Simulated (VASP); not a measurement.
# CaCr (P1) in VASP: single point with PBE

Aim: the single point of CaCr with PBE.

All numbers are computed with VASP 6.6.1; they aren't measurements. Logs are shortened: lines on timing, memory, paths and dates and some standing lists are left out, and cuts for length are marked.

## 1. The cell of the first run

The typed cell holds 2 atoms: a = 3.034 Å, b = 2.888 Å, c = 4.531 Å, α = 90.33°, β = 90.34°, γ = 119.17°.

## 2. Single point, PBE

File INCAR:

```
PREC     = Accurate       # precision mode
ENCUT    = 500            # plane-wave cutoff, eV
EDIFF    = 1E-6           # SCF threshold, eV
ISMEAR   = -1             # smearing method
SIGMA    = 0.15           # smearing width, eV
LREAL    = False          # projectors in reciprocal space
LASPH    = True           # aspherical terms in the spheres
NELM     = 120            # most SCF steps
ALGO     = Normal         # electronic algorithm
ISIF     = 2              # what is computed and relaxed
LWAVE    = False          # write WAVECAR
LCHARG   = False          # write CHGCAR
GGA      = PE             # functional
NBANDS   = 18             # bands
GGA_COMPAT= False
```

File KPOINTS:

```
Automatic mesh
0
Gamma
  3 3 2
  0 0 0.5
```

File POSCAR:

```
CaCr
1.0
    3.0333470000      0.0645140000     -0.0084270000
   -1.4608030000      2.4908760000     -0.0081710000
   -0.0137610000     -0.0233530000      4.5305120000
Cr Ca
1 1
Direct
    0.6965820000      0.1754770000      0.2683990000
    1.0109490000      0.8179820000      0.7583390000
```

Potentials or basis: VASP PAW PBE potentials, release 64 (Cr_pv, Ca_sv).

Started as:

```console
$ cat potpaw_PBE.64/Cr_pv/POTCAR potpaw_PBE.64/Ca_sv/POTCAR > POTCAR
$ mpirun -np 1 vasp_std > vasp.out
```

OUTCAR:

```text
PREC = Accurate
   ENCUT = 500
   EDIFF = 1E-6
   ISMEAR = -1
   LREAL = False
   LASPH = True
   NELM = 120
   ISIF = 2
   GGA = PE

 ion  position               nearest neighbor table
   1  0.697  0.175  0.268-   2 2.74   2 2.80   2 2.84   2 2.88   2 2.88   2 2.92
   2  0.011  0.818  0.758-   1 2.74   1 2.80   1 2.84   1 2.88   1 2.88   1 2.92

  LATTYP: Found a triclinic cell.
 ALAT       =     2.8876418437
 B/A-ratio  =     2.5490494328
 C/A-ratio  =     4.0903088207
 COS(alpha) =     0.0051061689
 COS(beta)  =     0.6038330350
 COS(gamma) =     0.7881388071

  Lattice vectors:

 A1 = (   1.4608030000,  -2.4908760000,   0.0081710000)
 A2 = (   2.9078450000,  -5.0051050000,   4.5468540000)
 A3 = (   1.3765840000,  -7.4904360000,  -9.0280840000)

Analysis of symmetry for initial positions (statically):
=====================================================================
 Subroutine PRICEL returns:
 Original cell was already a primitive cell.

 Routine SETGRP: Setting up the symmetry group for a
 triclinic supercell.

 Subroutine GETGRP returns: Found  1 space group operations
 (whereof  1 operations were pure point group operations)
 out of a pool of  2 trial point group operations.

The static configuration has the point symmetry C_1 .

Analysis of symmetry for dynamics (positions and initial velocities):
=====================================================================
 Subroutine PRICEL returns:
 Original cell was already a primitive cell.

 Routine SETGRP: Setting up the symmetry group for a
 triclinic supercell.

 Subroutine GETGRP returns: Found  1 space group operations
 (whereof  1 operations were pure point group operations)
 out of a pool of  2 trial point group operations.

The dynamic configuration has the point symmetry C_1 .

 Subroutine INISYM returns: Found  1 space group operations
 (whereof  1 operations are pure point group operations),
 and found     1 'primitive' translations

----------------------------------------------------------------------------------------

                                     Primitive cell

  volume of cell :      34.6570

  direct lattice vectors                    reciprocal lattice vectors
     3.033347000  0.064514000 -0.008427000     0.325612816  0.190965870  0.001973372
    -1.460803000  2.490876000 -0.008171000    -0.008427877  0.396529183  0.002018352
    -0.013761000 -0.023353000  4.530512000     0.000590458  0.001070367  0.220732915

  length of vectors
     3.034044676  2.887641844  4.530593086     0.377485845  0.396623872  0.220736300

  position of ions in fractional coordinates (direct lattice)
     0.696582000  0.175477000  0.268399000
     0.010949000  0.817982000  0.758339000

  ion indices of the primitive-cell ions
   primitive index   ion index
                 1           1
                 2           2

----------------------------------------------------------------------------------------

 KPOINTS: Automatic mesh

Automatic generation of k-mesh.
 Grid dimensions read from file:
 generate k-points for:    3    3    2

 Generating k-lattice:

  Cartesian coordinates                     Fractional coordinates (reciprocal lattice)
     0.108537605  0.063655290  0.000657791     0.333333333  0.000000000 -0.000000000
    -0.002809292  0.132176394  0.000672784     0.000000000  0.333333333  0.000000000
     0.000295229  0.000535183  0.110366458    -0.000000000 -0.000000000  0.500000000

  Length of vectors
     0.125828615  0.132207957  0.110368150

  Shift w.r.t. Gamma in fractional coordinates (k-lattice)
     0.000000000  0.000000000  0.500000000

 Subroutine IBZKPT returns following result:
 ===========================================

 Found      9 irreducible k-points:

 Following reciprocal coordinates:
            Coordinates               Weight
  0.000000 -0.000000  0.250000      2.000000
  0.333333 -0.000000  0.250000      2.000000
 -0.333333  0.000000  0.250000      2.000000
  0.000000  0.333333  0.250000      2.000000
  0.333333  0.333333  0.250000      2.000000
 -0.333333  0.333333  0.250000      2.000000
  0.000000 -0.333333  0.250000      2.000000
  0.333333 -0.333333  0.250000      2.000000
 -0.333333 -0.333333  0.250000      2.000000
   k-points           NKPTS =      9   k-points in BZ     NKDIM =      9   number of bands    NBANDS=     18
   number of dos      NEDOS =    301   number of ions     NIONS =      2
   total plane-waves  NPLWV =  20736
   dimension x,y,z NGX =    24 NGY =   24 NGZ =   36
   dimension x,y,z NGXF=    48 NGYF=   48 NGZF=   72
   ions per type =               1   1
   NGX,Y,Z   is equivalent  to a cutoff of  13.15, 13.82, 13.21 a.u.
   NGXF,Y,Z  is equivalent  to a cutoff of  26.30, 27.63, 26.42 a.u.
 SYSTEM =  unknown system
   PREC   = accura    normal or accurate (medium, high low for compatibility)
   ISTART =      0    job   : 0-new  1-cont  2-samecut
   ICHARG =      2    charge: 1-file 2-atom 10-const
   ISPIN  =      1    spin polarized calculation?
   LNONCOLLINEAR =      F non collinear calculations
   LSORBIT =      F    spin-orbit coupling
   LASPH  =      T    aspherical Exc in radial PAW
   ENCUT  =  500.0 eV  36.75 Ry    6.06 a.u.   5.53  5.26  8.26*2*pi/ulx,y,z
   NELM   =    120;   NELMIN=  2; NELMDL= -5     # of ELM steps
   EDIFF  = 0.1E-05   stopping-criterion for ELM
   LREAL  =      F    real-space projection
   EDIFFG = 0.1E-04   stopping-criterion for IOM
   NSW    =      0    number of steps for IOM
   IBRION =     -1    ionic relax: 0-MD 1-quasi-New 2-CG
   NFREE  =      0    steps in history (QN), initial steepest desc. (CG)
   ISIF   =      2    stress and relaxation
   ISYM   =      2    0-nonsym 1-usesym 2-fastsym
   POTIM  = 0.5000    time-step for ionic-motion
   TEBEG  =    0.0;   TEEND  =   0.0 temperature during run
   PSTRESS=    0.0 pullay stress
   NELECT =      22.0000    total number of electrons
   NUPDOWN=      -1.0000    fix difference up-down
   EMIN   =  10.00;   EMAX   =-10.00  energy-range for DOS
   EFERMI =   0.00;   METHOD = LEGACY
   ISMEAR =    -1;   SIGMA  =   0.15  broadening in eV -4-tet -1-fermi 0-gaus
   EFERMI_NEDOS =   21; number of points for ismear=-14 and -15
   IALGO  =     38    algorithm
   IMIX   =      4    mixing-type and parameters
     AMIX     =   0.40;   BMIX     =  1.00
     AMIX_MAG =   1.60;   BMIX_MAG =  1.00
  volume/ion in A,a.u.               =      17.33       116.94
  Fermi-wavevector in a.u.,A,eV,Ry     =   1.406972  2.658792 26.933698  1.979571
  Thomas-Fermi vector in A             =   2.529279
   LORBIT       =      0    0 simple, 1 ext, 2 COOP (PROOUT), +10 PAW based schemes
   GGA     = PE    functional components
   LHFCALC =     F    Hartree Fock is set to
   AEXX    =    0.0000 exact exchange contribution
   IVDW    =     0    specifies the selected vdW correction
   LEPSILON=     F    determine dielectric tensor
   LRPA    =     F    only Hartree local field effects (RPA)
 non-spin polarized calculation
  energy-cutoff  :      500.00
  volume of cell :       34.66
 maximum number of plane-waves:       889
 NGX is ok and might be reduce to    24
   NGX = 11   NGY = 11   NGZ = 17

 number of electron      21.9999998 magnetization

 Free energy of the ion-electron system (eV)
  ---------------------------------------------------
  ext. energy  EPLUGINS =         0.00000000
  ---------------------------------------------------
  free energy    TOTEN  =        -8.57156236 eV

  energy without entropy =       -8.36193885  energy(sigma->0) =       -8.46675061

 E-fermi :   6.3130     XC(G=0): -11.2550

 val. band max:        6.1319144525   @ k =   0.0000   0.3333   0.2500
 cond. band min:       6.5614150335   @ k =   0.0000  -0.0000   0.2500
 fundamental gap:      0.4295005810
 Fermi energy:         6.3129805255

 k-point     1 :       0.0000   -0.0000    0.2500
  band No.  band energies     occupation
      1     -36.3066      2.00000
      2     -36.2843      2.00000
      3     -36.2389      2.00000
      4     -33.7577      2.00000
      5     -14.8112      2.00000
      6     -14.2458      2.00000
[... 10 lines left out ...]
     17      10.9737      0.00000
     18      12.9191      0.00000

 k-point     2 :       0.3333   -0.0000    0.2500
  band No.  band energies     occupation
      1     -36.3812      2.00000
      2     -36.2884      2.00000
      3     -36.2588      2.00000
      4     -33.5914      2.00000
      5     -15.2377      2.00000
      6     -14.6283      2.00000
[... 10 lines left out ...]
     17      12.5495      0.00000
     18      13.2898      0.00000

 k-point     3 :      -0.3333    0.0000    0.2500
  band No.  band energies     occupation
      1     -36.3810      2.00000
      2     -36.2881      2.00000
      3     -36.2588      2.00000
      4     -33.5921      2.00000
      5     -15.2373      2.00000
      6     -14.6269      2.00000
[... 10 lines left out ...]
     17      12.5234      0.00000
     18      13.2805      0.00000

 k-point     4 :       0.0000    0.3333    0.2500
  band No.  band energies     occupation
      1     -36.3709      2.00000
      2     -36.3065      2.00000
      3     -36.2825      2.00000
      4     -33.5416      2.00000
      5     -15.3175      2.00000
      6     -14.5850      2.00000
[... 10 lines left out ...]
     17      12.0729      0.00000
     18      13.0580      0.00000

 k-point     5 :       0.3333    0.3333    0.2500
  band No.  band energies     occupation
      1     -36.3709      2.00000
      2     -36.3608      2.00000
      3     -36.2743      2.00000
      4     -33.4605      2.00000
      5     -15.2644      2.00000
      6     -15.1158      2.00000
[... 10 lines left out ...]
     17      10.8729      0.00000
     18      14.2158      0.00000

 k-point     6 :      -0.3333    0.3333    0.2500
  band No.  band energies     occupation
      1     -36.3696      2.00000
      2     -36.3009      2.00000
      3     -36.2835      2.00000
      4     -33.5512      2.00000
      5     -15.3051      2.00000
      6     -14.5929      2.00000
[... 10 lines left out ...]
     17      12.1798      0.00000
     18      13.0914      0.00000

 k-point     7 :       0.0000   -0.3333    0.2500
  band No.  band energies     occupation
      1     -36.3707      2.00000
      2     -36.3066      2.00000
      3     -36.2822      2.00000
      4     -33.5423      2.00000
      5     -15.3173      2.00000
      6     -14.5836      2.00000
[... 10 lines left out ...]
     17      12.0479      0.00000
     18      13.0627      0.00000

 k-point     8 :       0.3333   -0.3333    0.2500
  band No.  band energies     occupation
      1     -36.3696      2.00000
      2     -36.3008      2.00000
      3     -36.2835      2.00000
      4     -33.5513      2.00000
      5     -15.3049      2.00000
      6     -14.5927      2.00000
[... 10 lines left out ...]
     17      12.1778      0.00000
     18      13.0861      0.00000

 k-point     9 :      -0.3333   -0.3333    0.2500
  band No.  band energies     occupation
      1     -36.3710      2.00000
      2     -36.3607      2.00000
      3     -36.2743      2.00000
      4     -33.4605      2.00000
      5     -15.2643      2.00000
      6     -15.1160      2.00000
[... 10 lines left out ...]
     17      10.8714      0.00000
     18      14.2118      0.00000

------------------------ aborting loop because EDIFF is reached ----------------------------------------

  FORCE on cell =-STRESS in cart. coord.  units (eV):
  Direction    XX          YY          ZZ          XY          YZ          ZX
  --------------------------------------------------------------------------------------
  -------------------------------------------------------------------------------------
  Total        1.2272995      1.6672172      4.3568316     -0.1408673      0.1252199      0.0719677
  in kB       56.7375514     77.0747663    201.4145304     -6.5122378      5.7888656      3.3270389
  external PRESSURE =     111.7422827 kB  Pullay stress =       0.0000000 kB

 VOLUME and BASIS-vectors are now :
 -----------------------------------------------------------------------------
  energy-cutoff  :      500.00
  volume of cell :       34.66
      direct lattice vectors                 reciprocal lattice vectors
     3.033347000  0.064514000 -0.008427000     0.325612816  0.190965870  0.001973372
    -1.460803000  2.490876000 -0.008171000    -0.008427877  0.396529183  0.002018352
    -0.013761000 -0.023353000  4.530512000     0.000590458  0.001070367  0.220732915

 POSITION                                       TOTAL-FORCE (eV/Angst)
 -----------------------------------------------------------------------------------
      1.85294      0.47576      1.20868        -0.169768     -0.196799     -0.437704
     -1.17213      2.02049      3.42889         0.169768      0.196799      0.437704
 -----------------------------------------------------------------------------------
    total drift:                                0.000002     -0.000192      0.000291

  FREE ENERGIE OF THE ION-ELECTRON SYSTEM (eV)
  ---------------------------------------------------
  free  energy   TOTEN  =        -8.5715623632 eV

  energy  without entropy=       -8.3619388494  energy(sigma->0) =       -8.46675061
```

Run time: 8.3 s. Hardware: 1 thread of AMD EPYC 9R45 (Zen 5), shared host; peak memory 0.12 GiB.

Results:

```
Free energy            : -8.5716 eV
Pressure               : 11.2 GPa
Largest force          : 0.509 eV/Å
Band gap on the k mesh : zero (bands 11 and 12 overlap by 0.46 eV)
```

Forces in eV/Å, atoms in the order of the input:
```
Cr  -0.170 -0.197 -0.438
Ca   0.170  0.197  0.438
```

Caveat: the k points lie up to 0.82 Å⁻¹ apart; the run has no spin polarisation. Spin polarisation is off, so any magnetic state and its effect on volume and gap are missing.
